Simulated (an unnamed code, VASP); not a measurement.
Two plane-wave programs on CsPbBr3

INCAR

```
PREC     = Accurate       # precision mode
ENCUT    = 520            # plane-wave cutoff, eV
EDIFF    = 1E-6           # SCF threshold, eV
ISMEAR   = 0              # smearing method
SIGMA    = 0.05           # smearing width, eV
LREAL    = False          # projectors in reciprocal space
LASPH    = True           # aspherical terms in the spheres
NELM     = 60             # most SCF steps
ALGO     = Normal         # electronic algorithm
ISIF     = 2              # what is computed and relaxed
LWAVE    = False          # write WAVECAR
LCHARG   = False          # write CHGCAR
GGA      = PS             # functional
NBANDS   = 30             # bands
```

KPOINTS

```
Automatic mesh
0
Gamma
  6 6 6
```

File POSCAR:

```
CsPbBr3
1.0
    5.8700000000      0.0000000000      0.0000000000
    0.0000000000      5.9580500000      0.0000000000
    0.0000000000      0.0000000000      5.8700000000
Cs Pb Br
1 1 3
Direct
    0.0000000000      0.0000000000      0.0000000000
    0.5000000000      0.5000000000      0.5000000000
    0.0000000000      0.5000000000      0.5000000000
    0.5000000000      0.0000000000      0.5000000000
    0.5000000000      0.5000000000      0.0000000000
```

Input for the unnamed code:

```yaml
crystal:
  lattice:
    - [5.87, 0.0, 0.0]
    - [0.0, 5.95805, 0.0]
    - [0.0, 0.0, 5.87]
  atoms:
    - { symbol: Cs, position: [0.0, 0.0, 0.0] }
    - { symbol: Pb, position: [0.5, 0.5, 0.5] }
    - { symbol: Br, position: [0.0, 0.5, 0.5] }
    - { symbol: Br, position: [0.5, 0.0, 0.5] }
    - { symbol: Br, position: [0.5, 0.5, 0.0] }
basis:
  ecutwfc: 420
kpoints:
  mp_grid: { grid: [6, 6, 6] }
hamiltonian:
  xc: pbesol
scf:
  occupations: { method: gaussian, width: 0.05 }
output:
  forces: true
  stress: true
  eigenvalues: true
```

Change from the starting cell: strain +0.0150 x Voigt [0, 1, 0, 0, 0, 0], atoms carried along.

Alike in both runs: task single point; functional PBEsol; k mesh 6 × 6 × 6; occupations gaussian, width 0.05 eV; no spin polarisation.

|  | VASP | unnamed code |
| --- | --- | --- |
| version | VASP 6.6.1 | unnamed code |
| potentials or method | VASP PAW PBE potentials, release 64 (Cs_sv, Pb_d, Br) | scalar-relativistic, plane waves, PAW |
| plane-wave cutoff (eV) | 520 | 420 |
| valence electrons in the cell | 44 | 44 |

```csv
,VASP,unnamed code,unnamed code less VASP
gap on the k mesh at the Fermi level (eV),1.42,1.42,-0.001
least direct gap on the mesh (eV),1.42,1.42,-0.001
pressure (GPa),-0.3,-0.3,0.00
"traceless stress, the component that is largest in VASP (GPa)",-0.41,-0.41,+0.001
```

VASP's potentials were made for PBE, not for PBEsol.

Spin-orbit coupling is off throughout.

How long it took:

- unnamed code: 11 s of wall time on 1 thread of an Arm Neoverse V2, started by `dft run input.yaml --threads 1 --pin off --max-ram 2560MiB --backend cpu --events-out ev --progress --plain --runs-dir out`.

Each run was timed once on a host shared with other jobs, which can slow it. A time includes anything else that the run computed. The unnamed code was a development build.
